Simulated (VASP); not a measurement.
# CrCoC6N6 (Fm-3m) in VASP: single point with PBE

Aim: the single point of CrCoC6N6 with PBE.

Program: VASP 6.6.1. These are calculated values, not measurements. Logs are shortened: lines on timing, memory, paths and dates and some standing lists are left out, and cuts for length are marked.

## Step 1: The cell of the first run

Symmetry: Fm-3m, No. 225, cubic system. Conventional cell: a = 10.051 Å, b = 10.051 Å, c = 10.051 Å, α = 90.00°, β = 90.00°, γ = 90.00°. Cr (site symmetry m-3m) has 6 N at 1.99 Å within 2.6 Å. Co (site symmetry m-3m) has 6 C at 1.87 Å within 2.5 Å. C (site symmetry 4mm) has 1 N at 1.16 Å within 1.6 Å. Within 1.6 Å of N (site symmetry 4mm) lie 1 C at 1.16 Å.

## Step 2: Single point, PBE, collinear spin, ferromagnetic start

File INCAR:

```
SYSTEM = CrCoC6N6
PREC = Accurate ; ENCUT = 520
EDIFF = 1E-6 ; ISMEAR = 0
SIGMA = 0.02 ; LREAL = .FALSE.
LASPH = .TRUE. ; NELM = 150
ALGO = Normal ; ISIF = 2
LWAVE = .FALSE. ; LCHARG = .TRUE.
ISPIN = 2 ; MAGMOM = 2.53 0 0 0 0 0 0 0 0 0 0 0 0 0
LORBIT = 11 ; LMAXMIX = 4
GGA = PE ; LELF = .TRUE.
LVHAR = .TRUE. ; NBANDS = 54
```

File KPOINTS:

```
Automatic mesh
0
G
  6 6 6
  0 0 0
```

File POSCAR:

```
CrCoC6N6
1.0
    0.0000000000      5.0256484514      5.0256484514
    5.0256484514      0.0000000000      5.0256484514
    5.0256484514      5.0256484514      0.0000000000
Cr Co C N
1 1 6 6
Direct
    0.5000000000      0.5000000000      0.5000000000
    0.0000000000      0.0000000000      0.0000000000
    0.8138770056      0.1861229944      0.1861229944
    0.1861229944      0.8138770056      0.1861229944
    0.1861229944      0.1861229944      0.8138770056
    0.1861229944      0.8138770056      0.8138770056
    0.8138770056      0.1861229944      0.8138770056
    0.8138770056      0.8138770056      0.1861229944
    0.6980254960      0.3019745040      0.3019745040
    0.3019745040      0.6980254960      0.3019745040
    0.3019745040      0.3019745040      0.6980254960
    0.3019745040      0.6980254960      0.6980254960
    0.6980254960      0.3019745040      0.6980254960
    0.6980254960      0.6980254960      0.3019745040
```

Potentials or basis: VASP PAW PBE potentials, release 64 (Cr_pv, Co, C, N).

Started as:

```bash
$ cat potpaw_PBE.64/Cr_pv/POTCAR potpaw_PBE.64/Co/POTCAR potpaw_PBE.64/C/POTCAR potpaw_PBE.64/N/POTCAR > POTCAR
$ mpirun -np 1 vasp_std > vasp.out
```

OUTCAR:

```text
SYSTEM = CrCoC6N6
   PREC = Accurate
   ENCUT = 520
   EDIFF = 1E-6
   ISMEAR = 0
   LREAL = .FALSE.
   LASPH = .TRUE.
   NELM = 150
   ISIF = 2
   ISPIN = 2
   LORBIT = 11
   GGA = PE

 ion  position               nearest neighbor table
   1  0.500  0.500  0.500-   9 1.99  10 1.99  11 1.99  12 1.99  13 1.99  14 1.99
   2  0.000  0.000  0.000-   3 1.87   4 1.87   5 1.87   6 1.87   7 1.87   8 1.87
   3  0.814  0.186  0.186-   9 1.16   2 1.87
   4  0.186  0.814  0.186-  10 1.16   2 1.87
   5  0.186  0.186  0.814-  11 1.16   2 1.87
   6  0.186  0.814  0.814-  12 1.16   2 1.87
   7  0.814  0.186  0.814-  13 1.16   2 1.87
   8  0.814  0.814  0.186-  14 1.16   2 1.87
   9  0.698  0.302  0.302-   3 1.16   1 1.99
  10  0.302  0.698  0.302-   4 1.16   1 1.99
  11  0.302  0.302  0.698-   5 1.16   1 1.99
  12  0.302  0.698  0.698-   6 1.16   1 1.99
  13  0.698  0.302  0.698-   7 1.16   1 1.99
  14  0.698  0.698  0.302-   8 1.16   1 1.99

  LATTYP: Found a face centered cubic cell.
 ALAT       =    10.0512969028

  Lattice vectors:

 A1 = (   0.0000000000,   5.0256484514,   5.0256484514)
 A2 = (   5.0256484514,   0.0000000000,   5.0256484514)
 A3 = (   5.0256484514,   5.0256484514,   0.0000000000)

Analysis of symmetry for initial positions (statically):
=====================================================================
 Subroutine PRICEL returns:
 Original cell was already a primitive cell.

 Routine SETGRP: Setting up the symmetry group for a
 face centered cubic supercell.

 Subroutine GETGRP returns: Found 48 space group operations
 (whereof 48 operations were pure point group operations)
 out of a pool of 48 trial point group operations.

The static configuration has the point symmetry O_h .

Analysis of symmetry for dynamics (positions and initial velocities):
=====================================================================
 Subroutine PRICEL returns:
 Original cell was already a primitive cell.

 Routine SETGRP: Setting up the symmetry group for a
 face centered cubic supercell.

 Subroutine GETGRP returns: Found 48 space group operations
 (whereof 48 operations were pure point group operations)
 out of a pool of 48 trial point group operations.

The dynamic configuration has the point symmetry O_h .

Analysis of structural, dynamic, and magnetic symmetry:
=====================================================================
 Subroutine PRICEL returns:
 Original cell was already a primitive cell.

 Routine SETGRP: Setting up the symmetry group for a
 face centered cubic supercell.

 Subroutine GETGRP returns: Found 48 space group operations
 (whereof 48 operations were pure point group operations)
 out of a pool of 48 trial point group operations.

The overall configuration has the point symmetry O_h .

 Subroutine INISYM returns: Found 48 space group operations
 (whereof 48 operations are pure point group operations),
 and found     1 'primitive' translations

----------------------------------------------------------------------------------------

                                     Primitive cell

  volume of cell :     253.8670

  direct lattice vectors                    reciprocal lattice vectors
     0.000000000  5.025648451  5.025648451    -0.099489649  0.099489649  0.099489649
     5.025648451  0.000000000  5.025648451     0.099489649 -0.099489649  0.099489649
     5.025648451  5.025648451  0.000000000     0.099489649  0.099489649 -0.099489649

  length of vectors
     7.107340200  7.107340200  7.107340200     0.172321127  0.172321127  0.172321127

  position of ions in fractional coordinates (direct lattice)
     0.500000000  0.500000000  0.500000000
     0.000000000  0.000000000  0.000000000
     0.813877006  0.186122994  0.186122994
     0.186122994  0.813877006  0.186122994
     0.186122994  0.186122994  0.813877006
     0.186122994  0.813877006  0.813877006
     0.813877006  0.186122994  0.813877006
     0.813877006  0.813877006  0.186122994
     0.698025496  0.301974504  0.301974504
     0.301974504  0.698025496  0.301974504
     0.301974504  0.301974504  0.698025496
     0.301974504  0.698025496  0.698025496
     0.698025496  0.301974504  0.698025496
     0.698025496  0.698025496  0.301974504

  ion indices of the primitive-cell ions
   primitive index   ion index
                 1           1
                 2           2
                 3           3
                 4           4
                 5           5
                 6           6
                 7           7
                 8           8
                 9           9
                10          10
[... 38 lines left out ...]
  0.333333  0.166667  0.000000     24.000000
[... 8 lines left out ...]
 -0.333333  0.333333  0.166667     24.000000
 -0.333333  0.500000  0.166667     12.000000
   k-points           NKPTS =     16   k-points in BZ     NKDIM =     16   number of bands    NBANDS=     54
   number of dos      NEDOS =    301   number of ions     NIONS =     14
   total plane-waves  NPLWV = 157464
   dimension x,y,z NGX =    54 NGY =   54 NGZ =   54
   dimension x,y,z NGXF=   108 NGYF=  108 NGZF=  108
   ions per type =               1   1   6   6
   NGX,Y,Z   is equivalent  to a cutoff of  12.63, 12.63, 12.63 a.u.
   NGXF,Y,Z  is equivalent  to a cutoff of  25.26, 25.26, 25.26 a.u.
 SYSTEM =  CrCoC6N6
   PREC   = accura    normal or accurate (medium, high low for compatibility)
   ISTART =      0    job   : 0-new  1-cont  2-samecut
   ICHARG =      2    charge: 1-file 2-atom 10-const
   ISPIN  =      2    spin polarized calculation?
   LNONCOLLINEAR =      F non collinear calculations
   LSORBIT =      F    spin-orbit coupling
   LASPH  =      T    aspherical Exc in radial PAW
   ENCUT  =  520.0 eV  38.22 Ry    6.18 a.u.  13.21 13.21 13.21*2*pi/ulx,y,z
   NELM   =    150;   NELMIN=  2; NELMDL= -5     # of ELM steps
   EDIFF  = 0.1E-05   stopping-criterion for ELM
   LREAL  =      F    real-space projection
   EDIFFG = 0.1E-04   stopping-criterion for IOM
   NSW    =      0    number of steps for IOM
   IBRION =     -1    ionic relax: 0-MD 1-quasi-New 2-CG
   NFREE  =      0    steps in history (QN), initial steepest desc. (CG)
   ISIF   =      2    stress and relaxation
   ISYM   =      2    0-nonsym 1-usesym 2-fastsym
   POTIM  = 0.5000    time-step for ionic-motion
   TEBEG  =    0.0;   TEEND  =   0.0 temperature during run
   PSTRESS=    0.0 pullay stress
   NELECT =      75.0000    total number of electrons
   NUPDOWN=      -1.0000    fix difference up-down
   EMIN   =  10.00;   EMAX   =-10.00  energy-range for DOS
   EFERMI =   0.00;   METHOD = LEGACY
   ISMEAR =     0;   SIGMA  =   0.02  broadening in eV -4-tet -1-fermi 0-gaus
   EFERMI_NEDOS =   21; number of points for ismear=-14 and -15
   IALGO  =     38    algorithm
   IMIX   =      4    mixing-type and parameters
     AMIX     =   0.40;   BMIX     =  1.00
     AMIX_MAG =   1.60;   BMIX_MAG =  1.00
  volume/ion in A,a.u.               =      18.13       122.37
  Fermi-wavevector in a.u.,A,eV,Ry     =   1.090335  2.060434 16.175009  1.188830
  Thomas-Fermi vector in A             =   2.226557
   LORBIT       =     11    0 simple, 1 ext, 2 COOP (PROOUT), +10 PAW based schemes
   GGA     = PE    functional components
   LHFCALC =     F    Hartree Fock is set to
   AEXX    =    0.0000 exact exchange contribution
   IVDW    =     0    specifies the selected vdW correction
   LEPSILON=     F    determine dielectric tensor
   LRPA    =     F    only Hartree local field effects (RPA)
 spin polarized calculation
 Gauss-broadening in eV      SIGMA  =   0.02
  energy-cutoff  :      520.00
  volume of cell :      253.87
 maximum number of plane-waves:      6863
 NGX is ok and might be reduce to    54
   NGX = 27   NGY = 27   NGZ = 27

 number of electron      74.9999988 magnetization       2.9999862

 Free energy of the ion-electron system (eV)
  ---------------------------------------------------
  ext. energy  EPLUGINS =         0.00000000
  ---------------------------------------------------
  free energy    TOTEN  =      -119.59265305 eV

  energy without entropy =     -119.59265305  energy(sigma->0) =     -119.59265305

 E-fermi :  -1.3650     XC(G=0):  -7.2282

 val. band max:       -1.6128199185   @ k =   0.0000   0.0000   0.0000
 cond. band min:       0.5836867208   @ k =   0.0000   0.0000   0.0000
 fundamental gap:      2.1965066393
 Fermi energy:        -1.3649764752

 spin component 1

 k-point     1 :       0.0000    0.0000    0.0000
  band No.  band energies     occupation
      1     -45.4019      1.00000
      2     -45.4018      1.00000
      3     -45.4017      1.00000
      4     -18.7092      1.00000
      5     -18.3899      1.00000
      6     -18.3899      1.00000
[... 821 lines left out ...]
     48       4.1431      0.00000
     49       4.1462      0.00000
 Fermi energy:        -1.3649764752

 spin component 2

 k-point     1 :       0.0000    0.0000    0.0000
  band No.  band energies     occupation
      1     -42.6955      1.00000
      2     -42.6955      1.00000
      3     -42.6955      1.00000
      4     -18.6890      1.00000
      5     -18.3749      1.00000
      6     -18.3749      1.00000
[... 821 lines left out ...]
     48       4.2253      0.00000
     49       4.2364      0.00000
 [bands above 49 left out]

------------------------ aborting loop because EDIFF is reached ----------------------------------------

  FORCE on cell =-STRESS in cart. coord.  units (eV):
  Direction    XX          YY          ZZ          XY          YZ          ZX
  --------------------------------------------------------------------------------------
  -------------------------------------------------------------------------------------
  Total        0.6230140      0.6230140      0.6230140     -0.0000000      0.0000000      0.0000000
  in kB        3.9318965      3.9318965      3.9318965     -0.0000000      0.0000000      0.0000000
  external PRESSURE =       3.9318965 kB  Pullay stress =       0.0000000 kB

 VOLUME and BASIS-vectors are now :
 -----------------------------------------------------------------------------
  energy-cutoff  :      520.00
  volume of cell :      253.87
      direct lattice vectors                 reciprocal lattice vectors
     0.000000000  5.025648451  5.025648451    -0.099489649  0.099489649  0.099489649
     5.025648451  0.000000000  5.025648451     0.099489649 -0.099489649  0.099489649
     5.025648451  5.025648451  0.000000000     0.099489649  0.099489649 -0.099489649

 POSITION                                       TOTAL-FORCE (eV/Angst)
 -----------------------------------------------------------------------------------
      5.02565      5.02565      5.02565         0.000000     -0.000000      0.000000
      0.00000      0.00000      0.00000         0.000000     -0.000000      0.000000
      1.87078      5.02565      5.02565        -0.433526     -0.000000      0.000000
      5.02565      1.87078      5.02565         0.000000     -0.433526      0.000000
      5.02565      5.02565      1.87078         0.000000     -0.000000     -0.433526
      8.18052      5.02565      5.02565         0.433526     -0.000000      0.000000
      5.02565      8.18052      5.02565         0.000000      0.433526      0.000000
      5.02565      5.02565      8.18052         0.000000     -0.000000      0.433526
      3.03524      5.02565      5.02565         0.390877     -0.000000      0.000000
      5.02565      3.03524      5.02565         0.000000      0.390877      0.000000
      5.02565      5.02565      3.03524         0.000000     -0.000000      0.390877
      7.01606      5.02565      5.02565        -0.390877     -0.000000      0.000000
      5.02565      7.01606      5.02565         0.000000     -0.390877      0.000000
      5.02565      5.02565      7.01606         0.000000     -0.000000     -0.390877
 -----------------------------------------------------------------------------------
    total drift:                                0.000000      0.000000      0.000000

  FREE ENERGIE OF THE ION-ELECTRON SYSTEM (eV)
  ---------------------------------------------------
  free  energy   TOTEN  =      -119.5926530452 eV

  energy  without entropy=     -119.5926530452  energy(sigma->0) =     -119.59265305

 total charge

# of ion       s       p       d       tot
------------------------------------------
    1        0.317   6.410   3.982  10.709
    2        0.556   1.074   7.427   9.057
    3        0.946   1.640   0.000   2.586
    4        0.946   1.640   0.000   2.586
    5        0.946   1.640   0.000   2.586
    6        0.946   1.640   0.000   2.586
    7        0.946   1.640   0.000   2.586
    8        0.946   1.640   0.000   2.586
    9        1.298   2.616   0.000   3.914
   10        1.298   2.616   0.000   3.914
   11        1.298   2.616   0.000   3.914
   12        1.298   2.616   0.000   3.914
   13        1.298   2.616   0.000   3.914
   14        1.298   2.616   0.000   3.914
--------------------------------------------------
tot         14.343  33.016  11.409  58.767

 magnetization (x)

# of ion       s       p       d       tot
------------------------------------------
    1        0.017   0.028   2.580   2.625
    2       -0.002  -0.005   0.055   0.048
    3        0.003   0.041   0.000   0.044
    4        0.003   0.041   0.000   0.044
    5        0.003   0.041   0.000   0.044
    6        0.003   0.041   0.000   0.044
    7        0.003   0.041   0.000   0.044
    8        0.003   0.041   0.000   0.044
    9       -0.007  -0.032   0.000  -0.039
   10       -0.007  -0.032   0.000  -0.039
   11       -0.007  -0.032   0.000  -0.039
   12       -0.007  -0.032   0.000  -0.039
   13       -0.007  -0.032   0.000  -0.039
   14       -0.007  -0.032   0.000  -0.039
--------------------------------------------------
tot         -0.011   0.079   2.635   2.703
```

Run time: 25 min. Hardware: 1 thread of Intel Xeon 8481C, shared host; peak memory 0.73 GiB.

What came out:

| Property | Result |
| --- | --- |
| Free energy | -119.5927 eV |
| Pressure | 0.4 GPa |
| Largest force | 0.434 eV/Å |
| Band gap on the k mesh | 2.20 eV |
| Net moment | 3.00 μB per cell |
| Site moments | Cr +2.62; Co +0.05; C +0.04; N -0.04 μB |
| Valence electrons inside the program's atomic spheres | Cr 10.71; Co 9.06; C 2.59; N 3.91 |

Forces on the atoms (eV/Å):
```
Cr   0.000  0.000  0.000
Co   0.000  0.000  0.000
C   -0.434  0.000  0.000
C    0.000 -0.434  0.000
C    0.000  0.000 -0.434
C    0.434  0.000  0.000
C    0.000  0.434  0.000
C    0.000  0.000  0.434
N    0.391  0.000  0.000
N    0.000  0.391  0.000
N    0.000  0.000  0.391
N   -0.391  0.000  0.000
N    0.000 -0.391  0.000
N    0.000  0.000 -0.391
```
